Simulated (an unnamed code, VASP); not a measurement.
## Two plane-wave programs on ZrS

Contents of INCAR:

```
SYSTEM = ZrS
ALGO     = Normal         ! electronic algorithm
EDIFF    = 1E-6           ! SCF threshold, eV
ENCUT    = 500            ! plane-wave cutoff, eV
GGA      = PS             ! functional
GGA_COMPAT= .FALSE.      
ISIF     = 2              ! what is computed and relaxed
ISMEAR   = 0              ! smearing method
LASPH    = .TRUE.         ! aspherical terms in the spheres
LCHARG   = .TRUE.         ! write CHGCAR
LELF     = .TRUE.         ! ELF
LREAL    = .FALSE.        ! projectors in reciprocal space
LVHAR    = .TRUE.       
LWAVE    = .FALSE.        ! write WAVECAR
NBANDS   = 16             ! bands
NELM     = 120            ! most SCF steps
PREC     = Accurate       ! precision mode
SIGMA    = 0.15           ! smearing width, eV
```

KPOINTS

```
k-points
0
G
  20 20 20
  0 0 0
```

File POSCAR:

```
ZrS
1.0
    0.0000000000      2.5701599732      2.5701599732
    2.5830753500     -0.0129153768      2.5830753500
    2.5830753500      2.5830753500     -0.0129153768
Zr S
1 1
Direct
    0.0000000000      0.0000000000      0.0000000000
    0.5000000000      0.5000000000      0.5000000000
```

Input for the unnamed code:

```yaml
crystal:
  lattice:
    - [0.0, 2.5701599732, 2.5701599732]
    - [2.58307535, -0.0129153768, 2.58307535]
    - [2.58307535, 2.58307535, -0.0129153768]
  atoms:
    - { symbol: Zr, position: [0.0, 0.0, 0.0] }
    - { symbol: S, position: [0.5, 0.5, 0.5] }
basis:
  ecutwfc: 420
kpoints:
  mp_grid: { grid: [20, 20, 20] }
hamiltonian:
  xc: pbesol
scf:
  occupations: { method: gaussian, width: 0.15 }
  mixing: { preconditioner: kerker_dos }
output:
  forces: true
  eigenvalues: true
  stress: true
```

Alike in both runs: task single point; functional PBEsol; k mesh 20 × 20 × 20; occupations gaussian, width 0.15 eV; no spin polarisation.

|  | VASP | unnamed code |
| --- | --- | --- |
| version | VASP 6.6.1 | unnamed code |
| potentials or method | VASP PAW PBE potentials, release 64 (Zr_sv, S) | scalar-relativistic, plane waves, PAW |
| plane-wave cutoff (eV) | 500 | 420 |
| valence electrons in the cell | 18 | 18 |

```csv
,VASP,unnamed code,unnamed code less VASP
gap on the k mesh at the Fermi level (eV),none,none,-
pressure (GPa),0.2,0.0,-0.25
"traceless stress, the component that is largest in VASP (GPa)",0.30,0.30,+0.005
```

VASP's potentials were made for PBE, not for PBEsol. A gap of «none» marks a metal or a gap that the smearing closes. The functional is the same, so the differences come from potentials, cutoffs and numerics.

Cost of the runs:

- unnamed code: 19 s of wall time on 1 thread of an Intel Xeon 6975P-C (Granite Rapids), started by `dft run input.yaml --threads 1 --pin off --max-ram 2560MiB --backend cpu --events-out ev --progress --plain --runs-dir out`.

Each time is that of a single run on a host shared with other jobs, which can slow it. A run may also have computed things that aren't shown. The unnamed code was a development build. These times show the scale of the cost.
